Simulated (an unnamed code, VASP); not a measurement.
**Two plane-wave programs on KCdCO3F**

POSCAR

```
KCdCO3F
1.0
    5.1408155076      0.0000000000      0.0000000000
   -2.5704077538      4.4520768258      0.0000000000
    0.0000000000      0.0000000000      4.5108326626
K Cd C O F
1 1 1 3 1
Direct
    0.0000000000      0.0000000000      0.0000000000
    0.6666666667      0.3333333333      0.5000000000
    0.3333333333      0.6666666667      0.5000000000
    0.1864134959      0.3728269919      0.5000000000
    0.1864134959      0.8135865041      0.5000000000
    0.6271730081      0.8135865041      0.5000000000
    0.6666666667      0.3333333333      0.0000000000
```

File INCAR.step1:

```
PREC     = Accurate       # precision mode
ENCUT    = 520            # plane-wave cutoff, eV
ISMEAR   = 0              # smearing method
SIGMA    = 0.01           # smearing width, eV
LREAL    = False          # projectors in reciprocal space
LASPH    = True           # aspherical terms in the spheres
NELM     = 60             # most SCF steps
NBANDS   = 34             # bands
GGA      = PE             # functional
ALGO     = Normal         # electronic algorithm
EDIFF    = 1E-4           # SCF threshold, eV
LWAVE    = True           # write WAVECAR
LCHARG   = False          # write CHGCAR
```

Contents of INCAR.step2:

```
PREC     = Accurate       # precision mode
ENCUT    = 520            # plane-wave cutoff, eV
EDIFF    = 1E-7           # SCF threshold, eV
ISMEAR   = 0              # smearing method
SIGMA    = 0.01           # smearing width, eV
LREAL    = False          # projectors in reciprocal space
LASPH    = True           # aspherical terms in the spheres
NELM     = 60             # most SCF steps
ALGO     = Normal         # electronic algorithm
ISIF     = 2              # what is computed and relaxed
LWAVE    = False          # write WAVECAR
LCHARG   = False          # write CHGCAR
METAGGA  = R2SCAN         # meta-GGA
LMIXTAU  = True         
NBANDS   = 34             # bands
ISTART   = 1
```

The input KPOINTS:

```
Automatic mesh
0
Gamma
  6 6 6
```

Input for the unnamed code:

```yaml
crystal:
  lattice:
    - [5.1408155076, 0.0, 0.0]
    - [-2.5704077538, 4.4520768258, 0.0]
    - [0.0, 0.0, 4.5108326626]
  atoms:
    - { symbol: K, position: [0.0, 0.0, 0.0] }
    - { symbol: Cd, position: [0.6666666667, 0.3333333333, 0.5] }
    - { symbol: C, position: [0.3333333333, 0.6666666667, 0.5] }
    - { symbol: O, position: [0.1864134959, 0.3728269919, 0.5] }
    - { symbol: O, position: [0.1864134959, 0.8135865041, 0.5] }
    - { symbol: O, position: [0.6271730081, 0.8135865041, 0.5] }
    - { symbol: F, position: [0.6666666667, 0.3333333333, 0.0] }
kpoints:
  mp_grid: { grid: [6, 6, 6] }
hamiltonian:
  xc: r2scan
scf:
  occupations: { method: fixed }
  n_extra_bands: 5
output:
  forces: true
  stress: true
  eigenvalues: true
```

Alike in both runs: task single point; functional r2SCAN; k mesh 6 × 6 × 6; no spin polarisation.

|  | VASP | unnamed code |
| --- | --- | --- |
| version | VASP 6.6.1 | unnamed code |
| potentials or method | VASP PAW PBE potentials, release 64 (K_sv, Cd, C, O, F) | plane waves, PAW |
| plane-wave cutoff (eV) | 520 | 500 |
| occupations | gaussian, width 0.01 eV | fixed |
| valence electrons in the cell | 50 | 58 |

VASP gave:

| Item | Value |
| --- | --- |
| gap on the k mesh at the Fermi level (eV) | 2.39 |
| pressure (GPa) | -5.0 |
| traceless stress, the component that is largest in VASP (GPa) | 2.04 |
| rms of the force components (eV/Å) | 0.404 |

Estimate the unnamed code's values.

gap on the k mesh at the Fermi level (eV): 2.42; pressure (GPa): -5.9; traceless stress, the component that is largest in VASP (GPa): 2.60; rms of the force components (eV/Å): 0.527.

VASP's potentials were made for PBE, not for r2SCAN. Atom by atom the forces differ by 0.123 eV/Å (rms over components). VASP's potentials hold 50 valence electrons a cell and the unnamed code's 58, so a difference there can come from the potentials and not from the codes.

Time and hardware:

|  | unnamed code | VASP |
| --- | --- | --- |
| wall time | 13 s | not given |
| run on | 2 threads | 1 core |
| processor | Arm Neoverse V2 | Intel Xeon Platinum 8259CL (Skylake/Cascade Lake) |
| launch command | `dft run input.yaml --threads 2 --pin off --max-ram 3686MiB --backend cpu --events-out ev --progress --plain --runs-dir out` | `mpirun -np 1 vasp_std > vasp.out` |

Each run was timed once on a shared host, so it is rough. A run may also have computed things that aren't shown. The unnamed code was a development build. These times show the scale of the cost.
